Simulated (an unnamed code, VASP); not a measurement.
**Two plane-wave programs on Se**

File INCAR:

```
PREC = Accurate
ENCUT = 600
EDIFF = 1E-6
ISMEAR = -1
SIGMA = 0.05
LREAL = False
LASPH = True
NELM = 80
ALGO = Normal
ISIF = 3
LWAVE = False
LCHARG = False
GGA = PS
IBRION = 2
NSW = 100
EDIFFG = -0.002
```

The input KPOINTS:

```
regular mesh
0
Gamma
  18 18 18
```

Contents of POSCAR:

```
Se
1.0
    1.9250000000      1.1113992682      0.8816666667
   -1.9250000000      1.1113992682      0.8816666667
    0.0000000000     -2.2227985364      0.8816666667
Se
1
Direct
    0.0000000000      0.0000000000      0.0000000000
```

Input for the unnamed code:

```yaml
crystal:
  lattice:
    - [1.92500000001, 1.11139926819, 0.8816666667]
    - [-1.92500000001, 1.11139926819, 0.8816666667]
    - [0.0, -2.22279853639, 0.8816666667]
  atoms:
    - { symbol: Se, position: [0.0, 0.0, 0.0] }
kpoints:
  mp_grid: { grid: [18, 18, 18] }
scf:
  occupations: { method: fermi_dirac, width: 0.05 }
hamiltonian:
  xc: pbesol
  pseudopotentials: { kind: paw }
relax:
  f_tol: 0.002
  max_steps: 80
  cell: {}
output:
  forces: true
  stress: true
```

Alike in both runs: task relaxation of cell and atoms; functional PBEsol; k mesh 18 × 18 × 18; occupations fermi-dirac, width 0.05 eV; no spin polarisation.

|  | VASP | unnamed code |
| --- | --- | --- |
| version | VASP 6.6.1 | unnamed code |
| potentials or method | VASP PAW PBE potentials, release 64 (Se) | PAW with the unnamed code's default frozen-core files, scalar-relativistic |
| plane-wave cutoff (eV) | 600 | 420 |
| valence electrons in the cell | 6 | 16 |

|  | VASP | unnamed code | unnamed code less VASP |
| --- | --- | --- | --- |
| relaxed volume (Å³/atom) | 21.59 | 21.63 | +0.046 |
| relaxed cell length with the largest relative difference (Å) | 2.786 | 2.786 | +0.0008 |

VASP's potentials were made for PBE, not for PBEsol. VASP's potentials hold 6 valence electrons a cell and the unnamed code's 16, so a difference there can come from the potentials and not from the codes.

Noted on VASP's run: the volume moved by over 15 %.

How long it took:

- unnamed code: 56 s of wall time on 2 threads of an Arm Neoverse V2, started by `dft run input.yaml --threads 2 --pin off --max-ram 6144MiB --backend cpu --events-out ev --progress --plain --runs-dir out`.

Each time is that of a single run on a shared host, so it is rough. The unnamed code's time covers its whole relaxation, of 26 steps. The unnamed code was a development build. These times show the scale of the cost.
